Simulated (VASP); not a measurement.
# Al3FeCo2 (P1) in VASP: relaxation of cell and atoms with PBE

Aim: the relaxation of cell and atoms of Al3FeCo2 with PBE.

Everything below comes from runs of VASP 6.6.1. Logs are shortened: lines on timing, memory, paths and dates and some standing lists are left out, and cuts for length are marked.

## 1. The cell of the first run

The typed cell holds 12 atoms: a = 4.024 Å, b = 4.832 Å, c = 6.964 Å, α = 89.91°, β = 90.33°, γ = 90.58°.

## 2. Relaxation of cell and atoms, PBE

Contents of INCAR:

```
SYSTEM = Al3FeCo2
  ALGO = Normal
  EDIFF = 1E-7
  EDIFFG = -0.025
  ENCUT = 600
  GGA = PE
  GGA_COMPAT = .FALSE.
  IBRION = 2
  ISIF = 3
  ISMEAR = 0
  LASPH = .TRUE.
  LCHARG = .FALSE.
  LREAL = .FALSE.
  LWAVE = .FALSE.
  NELM = 120
  NELMIN = 4
  NSW = 80
  PREC = Accurate
  SIGMA = 0.2
```

Contents of KPOINTS:

```
k-points
0
G
  6 4 4
  0 0 0
```

Contents of POSCAR:

```
Al3FeCo2
1.0
   -2.0220988106      3.4788900793     -0.0202898297
    0.0155254367     -0.0197137035      4.8316415740
    6.0409137039      3.4642353546      0.0050779846
Al Fe Co
6 2 4
Direct
    1.0083222261     -0.0152823124     -0.0120401745
    0.4840967816     -0.0241365438      0.5090857486
    0.0423048646      0.3292202230      0.3379923770
    0.4596626468      0.3386310237      0.8167673961
    0.4879192261      0.6644969992      0.1878723949
   -0.0473540734      0.6773985841      0.6408561722
    1.0246114785      0.4962512137      0.0225632629
    0.4960865529      0.5084112903      0.4952144712
    0.5254073476      0.1657266349      0.1500763939
    0.0443225292      0.1857380340      0.6760473274
   -0.0170433634      0.8342053768      0.3269861023
    0.4916637834      0.8393394765      0.8485785280
```

Potentials or basis: VASP PAW PBE potentials, release 64 (Al, Fe, Co).

The run is started by

```console
$ cat potpaw_PBE.64/Al/POTCAR potpaw_PBE.64/Fe/POTCAR potpaw_PBE.64/Co/POTCAR > POTCAR
$ mpirun -np 1 vasp_std > vasp.out
```

OUTCAR:

```text
SYSTEM = Al3FeCo2
   EDIFF = 1E-7
   EDIFFG = -0.025
   ENCUT = 600
   GGA = PE
   IBRION = 2
   ISIF = 3
   ISMEAR = 0
   LASPH = .TRUE.
   LREAL = .FALSE.
   NELM = 120
   NELMIN = 4
   NSW = 80
   PREC = Accurate

 ion  position               nearest neighbor table
   1  0.008  0.985  0.988-  12 2.30   7 2.37  10 2.38  12 2.39   9 2.42  11 2.47   7 2.48   9 2.51
                             4 2.76   5 2.84   6 2.85   5 2.95   3 2.96   4 3.04
   2  0.484  0.976  0.509-   8 2.26  10 2.36  12 2.45  11 2.47  11 2.48   6 2.55   8 2.57   9 2.67
                             5 2.70  10 2.72   6 2.73   3 2.74   4 2.77   3 3.05
   3  0.042  0.329  0.338-   8 2.29   7 2.34  11 2.40  10 2.45  11 2.46   9 2.49   9 2.57   8 2.62
                             5 2.62   6 2.73   2 2.74   1 2.96   5 2.96   2 3.05
   4  0.460  0.339  0.817-  10 2.06   8 2.39   7 2.40  12 2.43  12 2.43   9 2.48  10 2.67   1 2.76
                             2 2.77   7 2.78   6 2.84   6 2.89   5 3.03   1 3.04
   5  0.488  0.664  0.188-   8 2.27   7 2.33  11 2.35  11 2.41   9 2.43   9 2.44  12 2.51   7 2.59
                             3 2.62   2 2.70   1 2.84   1 2.95   3 2.96   4 3.03
   6  0.953  0.677  0.641-   8 2.24  11 2.32  10 2.42  12 2.49  10 2.49   2 2.55   8 2.56  12 2.71
                             3 2.73   2 2.73   7 2.81   4 2.84   1 2.85   4 2.89
   7  0.025  0.496  0.023-   5 2.33   3 2.34   1 2.37   4 2.40   1 2.48   5 2.59  11 2.68   9 2.71
                             9 2.73  12 2.78   4 2.78   6 2.81  10 2.85  12 2.98
   8  0.496  0.508  0.495-   6 2.24   2 2.26   5 2.27   3 2.29   4 2.39   6 2.56   2 2.57   3 2.62
                            10 2.70  11 2.77  11 2.85   9 2.92  12 2.94  10 2.99
   9  0.525  0.166  0.150-   1 2.42   5 2.43   5 2.44   4 2.48   3 2.49   1 2.51   3 2.57  12 2.63
                             2 2.67   7 2.71   7 2.73  11 2.74   8 2.92  11 2.97
  10  0.044  0.186  0.676-   4 2.06   2 2.36   1 2.38   6 2.42   3 2.45   6 2.49   4 2.67   8 2.70
                             2 2.72  12 2.74   7 2.85  11 2.98   8 2.99  12 3.02
  11  0.983  0.834  0.327-   6 2.32   5 2.35   3 2.40   5 2.41   3 2.46   2 2.47   1 2.47   2 2.48
                             7 2.68   9 2.74   8 2.77   8 2.85   9 2.97  10 2.98
  12  0.492  0.839  0.849-   1 2.30   1 2.39   4 2.43   4 2.43   2 2.45   6 2.49   5 2.51   9 2.63
                             6 2.71  10 2.74   7 2.78   8 2.94   7 2.98  10 3.02

  LATTYP: Found a triclinic cell.
 ALAT       =     4.0239248826
 B/A-ratio  =     1.2007447643
 C/A-ratio  =     1.7305824959
 COS(alpha) =     0.0014869181
 COS(beta)  =     0.0058431273
 COS(gamma) =     0.0101843757

  Lattice vectors:

 A1 = (  -2.0220988106,   3.4788900793,  -0.0202898297)
 A2 = (  -0.0155254367,   0.0197137035,  -4.8316415740)
 A3 = (  -6.0409137039,  -3.4642353546,  -0.0050779846)

Analysis of symmetry for initial positions (statically):
=====================================================================
 Subroutine PRICEL returns:
 Original cell was already a primitive cell.
[... 172 lines left out ...]
   LRPA    =     F    only Hartree local field effects (RPA)
 conjugate gradient relaxation of ions
 non-spin polarized calculation
 Gauss-broadening in eV      SIGMA  =   0.20
  energy-cutoff  :      600.00
  volume of cell :      135.38
 maximum number of plane-waves:      4538
   NGX = 17   NGY = 19   NGZ = 27

--------------------------------------- Ionic step        1  -------------------------------------------

 number of electron      70.0000001 magnetization

 Free energy of the ion-electron system (eV)
  ---------------------------------------------------
  ext. energy  EPLUGINS =         0.00000000
  ---------------------------------------------------
  free energy    TOTEN  =       -71.27466907 eV

  energy without entropy =      -71.14114370  energy(sigma->0) =      -71.20790639

------------------------ aborting loop because EDIFF is reached ----------------------------------------

  FORCE on cell =-STRESS in cart. coord.  units (eV):
  Direction    XX          YY          ZZ          XY          YZ          ZX
  --------------------------------------------------------------------------------------
  -------------------------------------------------------------------------------------
  Total        6.7840129     13.3614568     11.3695028      1.0888206      2.7952814     -1.2446116
  in kB       80.2851137    158.1255946    134.5518999     12.8856009     33.0806398    -14.7293037
  external PRESSURE =     124.3208694 kB  Pullay stress =       0.0000000 kB
[... 119 lines left out ...]
  FREE ENERGIE OF THE ION-ELECTRON SYSTEM (eV)
  ---------------------------------------------------
  free  energy   TOTEN  =       -72.8019218079 eV

  energy  without entropy=      -72.6625756873  energy(sigma->0) =      -72.73224875

[... ionic steps 4 to 11 ...]

--------------------------------------- Ionic step       12  -------------------------------------------

 number of electron      70.0000014 magnetization

------------------------ aborting loop because EDIFF is reached ----------------------------------------
[... 87 lines left out ...]
--------------------------------------- Ionic step       14  -------------------------------------------

 number of electron      70.0000014 magnetization

 Free energy of the ion-electron system (eV)
  ---------------------------------------------------
  ext. energy  EPLUGINS =         0.00000000
  ---------------------------------------------------
  free energy    TOTEN  =       -73.48460489 eV

  energy without entropy =      -73.35937451  energy(sigma->0) =      -73.42198970

 E-fermi :   9.4799     XC(G=0): -12.2373

 val. band max:        9.4647225728   @ k =   0.5000   0.5000  -0.0000
 cond. band min:       9.4844312449   @ k =   0.1667   0.5000   0.0000
 fundamental gap:      0.0197086721
 Fermi energy:         9.4798949132

 k-point     1 :       0.0000    0.0000    0.0000
  band No.  band energies     occupation
      1      -1.1245      2.00000
      2       1.8268      2.00000
      3       1.8642      2.00000
      4       4.1619      2.00000
      5       4.1696      2.00000
      6       4.6318      2.00000
[... 1069 lines left out ...]
     41      11.8361      0.00000
     42      11.8364      0.00000

 [... further k-points ...]

------------------------ aborting loop because EDIFF is reached ----------------------------------------

  FORCE on cell =-STRESS in cart. coord.  units (eV):
  Direction    XX          YY          ZZ          XY          YZ          ZX
  --------------------------------------------------------------------------------------
  -------------------------------------------------------------------------------------
  Total        0.0220454      0.0173524      0.0299192      0.0151886     -0.0021148     -0.0015922
  in kB        0.2528593      0.1990317      0.3431718      0.1742128     -0.0242564     -0.0182620
  external PRESSURE =       0.2650209 kB  Pullay stress =       0.0000000 kB
[... 27 lines left out ...]
  FREE ENERGIE OF THE ION-ELECTRON SYSTEM (eV)
  ---------------------------------------------------
  free  energy   TOTEN  =       -73.4846048889 eV

  energy  without entropy=      -73.3593745058  energy(sigma->0) =      -73.42198970

 reached required accuracy - stopping structural energy minimisation
```

CONTCAR:

```text
Al3FeCo2
   1.00000000000000
    -2.0199382373227541    3.4984887139354588    0.0004400989416871
    -0.0009179170716983   -0.0010460035584181    4.9441358161185232
     6.0567798275101898    3.4966627362268272   -0.0015418021988333
  Al              Fe              Co
     6     2     4
Direct
     0.0002227875563666    0.0003430725893271    0.0000653080568789
     0.4999588131829821    0.9999633515551763    0.5000086888572527
     0.0001325309513740    0.3338258515955241    0.3334896829750135
     0.4999033533575795    0.3344936753386039    0.8332173049749372
     0.4998669216717203    0.6654224278204355    0.1666199300323563
     0.0002454697713694    0.6661114231518631    0.6667040739950810
     0.9997599284499659    0.5000837081700926    0.9999375034089889
     0.4998965591321953    0.4999755042288599    0.4998702547409397
     0.4999067688039951    0.1655632678719023    0.1665684136983669
     0.9998959378704402    0.1657446178397454    0.6667122314077925
     0.9999538050221771    0.8340667981169421    0.3333434288842497
     0.5002571242298346    0.8344063017215353    0.8334631789681357

  0.00000000E+00  0.00000000E+00  0.00000000E+00
  0.00000000E+00  0.00000000E+00  0.00000000E+00
  0.00000000E+00  0.00000000E+00  0.00000000E+00
  0.00000000E+00  0.00000000E+00  0.00000000E+00
  0.00000000E+00  0.00000000E+00  0.00000000E+00
  0.00000000E+00  0.00000000E+00  0.00000000E+00
  0.00000000E+00  0.00000000E+00  0.00000000E+00
  0.00000000E+00  0.00000000E+00  0.00000000E+00
  0.00000000E+00  0.00000000E+00  0.00000000E+00
  0.00000000E+00  0.00000000E+00  0.00000000E+00
  0.00000000E+00  0.00000000E+00  0.00000000E+00
  0.00000000E+00  0.00000000E+00  0.00000000E+00
```

Wall time 80 min (1 thread of Intel Xeon Platinum 8488C (Sapphire Rapids), shared host); peak memory 0.52 GiB.

Results:

```
Free energy                           : -73.4846 eV
Relaxed volume                        : 11.64 Å³/atom
Relaxed cell                          : a = 4.040 Å, b = 4.944 Å, c = 6.994 Å, α = 90.03°, β = 90.00°, γ = 90.00°
Space group after relaxing (to 0.1 Å) : P-3m1 (No. 164)
Energy gained by relaxing             : 184.2 meV/atom
Ionic steps                           : 14
Pressure after relaxing               : 0.0 GPa
Largest force after relaxing          : 0.017 eV/Å
Band gap on the k mesh                : zero (bands 35 and 36 overlap by 1.34 eV)
```

Forces on the atoms (eV/Å):
```
Al   0.002 -0.007 -0.015
Al  -0.001  0.000 -0.001
Al  -0.004 -0.013  0.010
Al   0.004  0.002 -0.009
Al  -0.001  0.002  0.014
Al   0.000 -0.009 -0.011
Fe   0.002  0.011  0.002
Fe   0.004  0.014  0.001
Co  -0.001  0.008  0.001
Co  -0.005  0.000  0.006
Co   0.001 -0.001  0.000
Co   0.000 -0.007  0.002
```

The path:
| step | energy change (eV) | largest force (eV/Å) | pressure (GPa) | volume (Å³) |
| --- | --- | --- | --- | --- |
| 1 | 0.0000 | 4.5329 | 12.43 | 135.38 |
| 2 | -1.3035 | 0.8482 | -12.78 | 153.22 |
| 3 | -1.5273 | 1.2796 | -7.18 | 147.39 |
| 4 | -2.0336 | 0.8299 | 0.49 | 139.71 |
| 5 | -2.0531 | 0.7022 | 2.72 | 137.97 |
| 6 | -2.1741 | 0.4266 | 0.42 | 139.46 |
| 7 | -2.1790 | 0.4289 | -0.07 | 139.83 |
| 8 | -2.2019 | 0.1591 | -0.13 | 139.81 |
| 9 | -2.2043 | 0.1225 | -0.12 | 139.81 |
| 10 | -2.2082 | 0.0668 | 0.12 | 139.61 |
| 11 | -2.2088 | 0.0491 | 0.26 | 139.50 |
| 12 | -2.2095 | 0.0327 | -0.25 | 139.90 |
| 13 | -2.2096 | 0.0344 | -0.20 | 139.85 |
| 14 | -2.2099 | 0.0169 | 0.03 | 139.68 |

Final structure:
```xyz
12
Lattice="-2.0199 3.4985 0.0004 -0.0009 -0.0010 4.9441 6.0568 3.4967 -0.0015" Properties=species:S:1:pos:R:3 pbc="T T T"
Al   -0.0001    0.0010    0.0017
Al    2.0176    3.4964    4.9434
Al    2.0193    1.1662    1.6500
Al    4.0365    4.6620    1.6527
Al   -0.0011    2.3307    3.2899
Al    4.0370    2.3314    3.2923
Fe    4.0365    6.9936    2.4714
Fe    2.0174    3.4962    2.4714
Co   -0.0011    2.3312    0.8185
Co    2.0182    5.8292    0.8189
Co   -0.0016    4.6630    4.1237
Co    4.0368    4.6636    4.1244
```

Caveat: the run has no spin polarisation. Spin polarisation is off, so any magnetic state and its effect on volume and gap are missing.
